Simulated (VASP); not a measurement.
# HfO2 (Fm-3m) in VASP: relaxation of cell and atoms with LDA

Aim: the relaxation of cell and atoms of HfO2 with LDA.

Everything below comes from runs of VASP 6.6.1. Logs are shortened: lines on timing, memory, paths and dates and some standing lists are left out, and cuts for length are marked.

### 1 The cell of the first run

The structure is cubic, space group Fm-3m (No. 225). The conventional cell has a = 5.032 Å, b = 5.032 Å, c = 5.032 Å, α = 90.00°, β = 90.00°, γ = 90.00°. Hf (site symmetry m-3m) has 8 O at 2.18 Å within 2.9 Å. O (site symmetry -43m) has 4 Hf at 2.18 Å and 6 O at 2.52 Å within 2.9 Å.

### 2 Relaxation of cell and atoms, LDA

File INCAR:

```
ALGO = Normal
EDIFF = 1E-7
EDIFFG = -0.002
ENCUT = 600
GGA_COMPAT = F
IBRION = 2
ISIF = 3
ISMEAR = 0
LASPH = T
LCHARG = F
LREAL = F
LWAVE = F
NELM = 120
NELMIN = 4
NSW = 100
PREC = Accurate
SIGMA = 0.02
```

File KPOINTS:

```
k-points
0
Gamma
  8 8 8
```

File POSCAR:

```
HfO2
1.0
    0.0000000000      2.5160796100      2.5160796100
    2.5160796100      0.0000000000      2.5160796100
    2.5160796100      2.5160796100      0.0000000000
Hf O
1 2
Direct
    0.0000000000      0.0000000000      0.0000000000
    0.7500000000      0.7500000000      0.7500000000
    0.2500000000      0.2500000000      0.2500000000
```

Potentials or basis: VASP PAW LDA potentials, release 64 (Hf_pv, O).

Started as:

```console
$ cat potpaw_LDA.64/Hf_pv/POTCAR potpaw_LDA.64/O/POTCAR > POTCAR
$ mpirun -np 1 vasp_std > vasp.out
```

OUTCAR:

```text
EDIFF = 1E-7
   EDIFFG = -0.002
   ENCUT = 600
   IBRION = 2
   ISIF = 3
   ISMEAR = 0
   LASPH = T
   LREAL = F
   NELM = 120
   NELMIN = 4
   NSW = 100
   PREC = Accurate

 ion  position               nearest neighbor table
   1  0.000  0.000  0.000-   2 2.18   2 2.18   2 2.18   2 2.18   3 2.18   3 2.18   3 2.18   3 2.18

   2  0.750  0.750  0.750-   1 2.18   1 2.18   1 2.18   1 2.18
   3  0.250  0.250  0.250-   1 2.18   1 2.18   1 2.18   1 2.18

  LATTYP: Found a face centered cubic cell.
 ALAT       =     5.0321592200

  Lattice vectors:

 A1 = (   0.0000000000,   2.5160796100,   2.5160796100)
 A2 = (   2.5160796100,   0.0000000000,   2.5160796100)
 A3 = (   2.5160796100,   2.5160796100,   0.0000000000)

Analysis of symmetry for initial positions (statically):
=====================================================================
 Subroutine PRICEL returns:
 Original cell was already a primitive cell.

 Routine SETGRP: Setting up the symmetry group for a
 face centered cubic supercell.

 Subroutine GETGRP returns: Found 48 space group operations
 (whereof 48 operations were pure point group operations)
 out of a pool of 48 trial point group operations.

The static configuration has the point symmetry O_h .

Analysis of symmetry for dynamics (positions and initial velocities):
=====================================================================
 Subroutine PRICEL returns:
 Original cell was already a primitive cell.

 Routine SETGRP: Setting up the symmetry group for a
 face centered cubic supercell.

 Subroutine GETGRP returns: Found 48 space group operations
 (whereof 48 operations were pure point group operations)
 out of a pool of 48 trial point group operations.

The dynamic configuration has the point symmetry O_h .

 Subroutine INISYM returns: Found 48 space group operations
 (whereof 48 operations are pure point group operations),
 and found     1 'primitive' translations

----------------------------------------------------------------------------------------

                                     Primitive cell

  volume of cell :      31.8569

  direct lattice vectors                    reciprocal lattice vectors
     0.000000000  2.516079610  2.516079610    -0.198721852  0.198721852  0.198721852
     2.516079610  0.000000000  2.516079610     0.198721852 -0.198721852  0.198721852
     2.516079610  2.516079610  0.000000000     0.198721852  0.198721852 -0.198721852

  length of vectors
     3.558273908  3.558273908  3.558273908     0.344196344  0.344196344  0.344196344

  position of ions in fractional coordinates (direct lattice)
     0.000000000  0.000000000  0.000000000
     0.750000000  0.750000000  0.750000000
     0.250000000  0.250000000  0.250000000

  ion indices of the primitive-cell ions
   primitive index   ion index
                 1           1
                 2           2
                 3           3

----------------------------------------------------------------------------------------

 KPOINTS: k-points

Automatic generation of k-mesh.
 Grid dimensions read from file:
 generate k-points for:    8    8    8

 Generating k-lattice:

  Cartesian coordinates                     Fractional coordinates (reciprocal lattice)
    -0.024840232  0.024840232  0.024840232     0.125000000  0.000000000  0.000000000
     0.024840232 -0.024840232  0.024840232     0.000000000  0.125000000  0.000000000
     0.024840232  0.024840232 -0.024840232     0.000000000  0.000000000  0.125000000

  Length of vectors
     0.043024543  0.043024543  0.043024543

  Shift w.r.t. Gamma in fractional coordinates (k-lattice)
     0.000000000  0.000000000  0.000000000

 Subroutine IBZKPT returns following result:
 ===========================================

 Found     29 irreducible k-points:

 Following reciprocal coordinates:
            Coordinates               Weight
  0.000000  0.000000  0.000000      1.000000
  0.125000  0.000000  0.000000      8.000000
  0.250000  0.000000  0.000000      8.000000
  0.375000  0.000000  0.000000      8.000000
  0.500000  0.000000  0.000000      4.000000
  0.125000  0.125000  0.000000      6.000000
[... 16 lines left out ...]
  0.500000  0.250000  0.125000     48.000000
 -0.375000  0.250000  0.125000     24.000000
 [... further k-points ...]
   k-points           NKPTS =     29   k-points in BZ     NKDIM =     29   number of bands    NBANDS=     15
   number of dos      NEDOS =    301   number of ions     NIONS =      3
   total plane-waves  NPLWV =  21952
   dimension x,y,z NGX =    28 NGY =   28 NGZ =   28
   dimension x,y,z NGXF=    56 NGYF=   56 NGZF=   56
   ions per type =               1   2
   NGX,Y,Z   is equivalent  to a cutoff of  13.08, 13.08, 13.08 a.u.
   NGXF,Y,Z  is equivalent  to a cutoff of  26.16, 26.16, 26.16 a.u.
 SYSTEM =  unknown system
   PREC   = accura    normal or accurate (medium, high low for compatibility)
   ISTART =      0    job   : 0-new  1-cont  2-samecut
   ICHARG =      2    charge: 1-file 2-atom 10-const
   ISPIN  =      1    spin polarized calculation?
   LNONCOLLINEAR =      F non collinear calculations
   LSORBIT =      F    spin-orbit coupling
   LASPH  =      T    aspherical Exc in radial PAW
   ENCUT  =  600.0 eV  44.10 Ry    6.64 a.u.   7.11  7.11  7.11*2*pi/ulx,y,z
   NELM   =    120;   NELMIN=  4; NELMDL= -5     # of ELM steps
   EDIFF  = 0.1E-06   stopping-criterion for ELM
   LREAL  =      F    real-space projection
   EDIFFG = -.2E-02   stopping-criterion for IOM
   NSW    =    100    number of steps for IOM
   IBRION =      2    ionic relax: 0-MD 1-quasi-New 2-CG
   NFREE  =      1    steps in history (QN), initial steepest desc. (CG)
   ISIF   =      3    stress and relaxation
   ISYM   =      2    0-nonsym 1-usesym 2-fastsym
   POTIM  = 0.5000    time-step for ionic-motion
   TEBEG  =    0.0;   TEEND  =   0.0 temperature during run
   PSTRESS=    0.0 pullay stress
   NELECT =      22.0000    total number of electrons
   NUPDOWN=      -1.0000    fix difference up-down
   EMIN   =  10.00;   EMAX   =-10.00  energy-range for DOS
   EFERMI =   0.00;   METHOD = LEGACY
   ISMEAR =     0;   SIGMA  =   0.02  broadening in eV -4-tet -1-fermi 0-gaus
   EFERMI_NEDOS =   21; number of points for ismear=-14 and -15
   IALGO  =     38    algorithm
   IMIX   =      4    mixing-type and parameters
     AMIX     =   0.40;   BMIX     =  1.00
     AMIX_MAG =   1.60;   BMIX_MAG =  1.00
  volume/ion in A,a.u.               =      10.62        71.66
  Fermi-wavevector in a.u.,A,eV,Ry     =   1.447043  2.734514 28.489682  2.093933
  Thomas-Fermi vector in A             =   2.565043
   LORBIT       =      0    0 simple, 1 ext, 2 COOP (PROOUT), +10 PAW based schemes
   GGA     = CA    functional components
   LHFCALC =     F    Hartree Fock is set to
   AEXX    =    0.0000 exact exchange contribution
   IVDW    =     0    specifies the selected vdW correction
   LEPSILON=     F    determine dielectric tensor
   LRPA    =     F    only Hartree local field effects (RPA)
 conjugate gradient relaxation of ions
 non-spin polarized calculation
 Gauss-broadening in eV      SIGMA  =   0.02
  energy-cutoff  :      600.00
  volume of cell :       31.86
 maximum number of plane-waves:      1090
   NGX = 15   NGY = 15   NGZ = 15

--------------------------------------- Ionic step        1  -------------------------------------------

 number of electron      21.9999994 magnetization

 Free energy of the ion-electron system (eV)
  ---------------------------------------------------
  ext. energy  EPLUGINS =         0.00000000
  ---------------------------------------------------
  free energy    TOTEN  =       -33.05379683 eV

  energy without entropy =      -33.05379683  energy(sigma->0) =      -33.05379683

------------------------ aborting loop because EDIFF is reached ----------------------------------------

  FORCE on cell =-STRESS in cart. coord.  units (eV):
  Direction    XX          YY          ZZ          XY          YZ          ZX
  --------------------------------------------------------------------------------------
  -------------------------------------------------------------------------------------
  Total       -1.6765364     -1.6765364     -1.6765364      0.0000000     -0.0000000      0.0000000
  in kB      -84.3180287    -84.3180287    -84.3180287      0.0000000     -0.0000000      0.0000000
  external PRESSURE =     -84.3180287 kB  Pullay stress =       0.0000000 kB

 VOLUME and BASIS-vectors are now :
 -----------------------------------------------------------------------------
  energy-cutoff  :      600.00
  volume of cell :       31.86
      direct lattice vectors                 reciprocal lattice vectors
     0.000000000  2.516079610  2.516079610    -0.198721852  0.198721852  0.198721852
     2.516079610  0.000000000  2.516079610     0.198721852 -0.198721852  0.198721852
     2.516079610  2.516079610  0.000000000     0.198721852  0.198721852 -0.198721852
[... 149 lines left out ...]
 POSITION                                       TOTAL-FORCE (eV/Angst)
 -----------------------------------------------------------------------------------
      0.00000      2.49020      2.49020         0.000000      0.000000     -0.000000
      3.73530      3.73530      3.73530        -0.000000     -0.000000     -0.000000
      1.24510      1.24510      1.24510         0.000000      0.000000      0.000000
 -----------------------------------------------------------------------------------
    total drift:                               -0.000000     -0.000000      0.000000

  FREE ENERGIE OF THE ION-ELECTRON SYSTEM (eV)
  ---------------------------------------------------
  free  energy   TOTEN  =       -33.0802521213 eV

  energy  without entropy=      -33.0802521213  energy(sigma->0) =      -33.08025212

--------------------------------------- Ionic step        6  -------------------------------------------

 number of electron      22.0000004 magnetization

 Free energy of the ion-electron system (eV)
  ---------------------------------------------------
  ext. energy  EPLUGINS =         0.00000000
  ---------------------------------------------------
  free energy    TOTEN  =       -33.08025288 eV

  energy without entropy =      -33.08025288  energy(sigma->0) =      -33.08025288

 E-fermi :   4.6198     XC(G=0): -12.5950

 val. band max:        4.5320958604   @ k =   0.5000   0.5000   0.0000
 cond. band min:       8.2687266749   @ k =   0.5000   0.5000   0.0000
 fundamental gap:      3.7366308145
 Fermi energy:         4.6197990884

 k-point     1 :       0.0000    0.0000    0.0000
  band No.  band energies     occupation
      1     -24.7245      2.00000
      2     -24.7245      2.00000
      3     -24.7245      2.00000
      4     -14.2860      2.00000
      5     -10.8443      2.00000
      6      -1.2160      2.00000
      7      -1.2160      2.00000
      8      -1.2160      2.00000
      9       3.8931      2.00000
     10       3.8931      2.00000
     11       3.8931      2.00000
     12       8.3373      0.00000
     13       8.3373      0.00000
     14      10.6551      0.00000
     15      15.5889      0.00000
[... 397 lines left out ...]
 k-point    24 :      -0.3750    0.2500    0.1250
  band No.  band energies     occupation
      1     -25.2192      2.00000
      2     -24.9558      2.00000
      3     -24.8270      2.00000
      4     -12.4836      2.00000
      5     -11.7865      2.00000
      6      -0.6400      2.00000
      7      -0.1958      2.00000
      8       0.7612      2.00000
      9       2.2069      2.00000
     10       3.0920      2.00000
     11       3.2366      2.00000
     12       9.1463      0.00000
     13       9.6029      0.00000
     14      11.9784      0.00000
     15      13.0281      0.00000

 [... further k-points ...]

------------------------ aborting loop because EDIFF is reached ----------------------------------------

  FORCE on cell =-STRESS in cart. coord.  units (eV):
  Direction    XX          YY          ZZ          XY          YZ          ZX
  --------------------------------------------------------------------------------------
  -------------------------------------------------------------------------------------
  Total        0.0001984      0.0001984      0.0001984     -0.0000000      0.0000000      0.0000000
  in kB        0.0102955      0.0102955      0.0102955     -0.0000000      0.0000000      0.0000000
  external PRESSURE =       0.0102955 kB  Pullay stress =       0.0000000 kB

 VOLUME and BASIS-vectors are now :
 -----------------------------------------------------------------------------
  energy-cutoff  :      600.00
  volume of cell :       30.88
      direct lattice vectors                 reciprocal lattice vectors
     0.000000000  2.490056631  2.490056631    -0.200798646  0.200798646  0.200798646
     2.490056631  0.000000000  2.490056631     0.200798646 -0.200798646  0.200798646
     2.490056631  2.490056631  0.000000000     0.200798646  0.200798646 -0.200798646

 POSITION                                       TOTAL-FORCE (eV/Angst)
 -----------------------------------------------------------------------------------
      2.49006      0.00000      2.49006         0.000000      0.000000     -0.000000
      3.73508      3.73508      3.73508        -0.000000     -0.000000      0.000000
      1.24503      1.24503      1.24503         0.000000      0.000000     -0.000000
 -----------------------------------------------------------------------------------
    total drift:                                0.000000     -0.000000      0.000000

  FREE ENERGIE OF THE ION-ELECTRON SYSTEM (eV)
  ---------------------------------------------------
  free  energy   TOTEN  =       -33.0802528784 eV

  energy  without entropy=      -33.0802528784  energy(sigma->0) =      -33.08025288

 reached required accuracy - stopping structural energy minimisation
```

Run time: 85 s. Hardware: 1 thread of Intel Xeon 8481C, shared host; peak memory 0.16 GiB.

What came out:

```yaml
Free_energy: -33.0803 eV
Relaxed_volume: 10.29 Å³/atom
Relaxed_cell: a = 3.521 Å, b = 3.521 Å, c = 3.521 Å, α = 60.00°, β = 60.00°, γ = 60.00°
Space_group_after_relaxing_to_0.1_Å: Fm-3m (No. 225)
Energy_gained_by_relaxing: 8.8 meV/atom
Ionic_steps: 6
Pressure_after_relaxing: 0.0 GPa
Band_gap_on_the_k_mesh: 3.74 eV
```

Step by step:
```csv
step,energy change (eV),largest force (eV/Å),pressure (GPa),volume (Å³)
1,0.0000,0.0000,-8.43,31.86
2,0.0484,0.0000,16.40,29.35
3,-0.0265,0.0000,-0.13,30.89
4,-0.0265,0.0000,0.04,30.87
5,-0.0265,0.0000,-0.05,30.88
6,-0.0265,0.0000,0.00,30.88
```

Final structure:
```
CELL_PARAMETERS angstrom
0.00000 2.49006 2.49006
2.49006 0.00000 2.49006
2.49006 2.49006 0.00000
ATOMIC_POSITIONS crystal
Hf 0.00000 0.00000 0.00000
O 0.75000 0.75000 0.75000
O 0.25000 0.25000 0.25000
```

Levels at points of the mesh, in eV from the valence-band top:
| k point | band 7 | band 8 | band 9 | band 10 | band 11 | band 12 | band 13 | band 14 | band 15 |
| --- | --- | --- | --- | --- | --- | --- | --- | --- | --- |
| (0.00, 0.00, 0.00) | -5.75 | -5.75 | -0.64 | -0.64 | -0.64 | 3.81 | 3.81 | 6.12 | 11.06 |
| (0.50, 0.00, 0.00) | -4.66 | -3.14 | -2.88 | -1.90 | -1.90 | 4.62 | 4.62 | 7.46 | 8.97 |
| (0.50, 0.50, 0.00) | -3.60 | -3.60 | -1.65 | -1.65 | 0.00 | 3.74 | 5.61 | 7.10 | 8.56 |

Caveat: spin-orbit coupling is left out, which moves the levels of the heavy elements. A k mesh can miss the band edges.
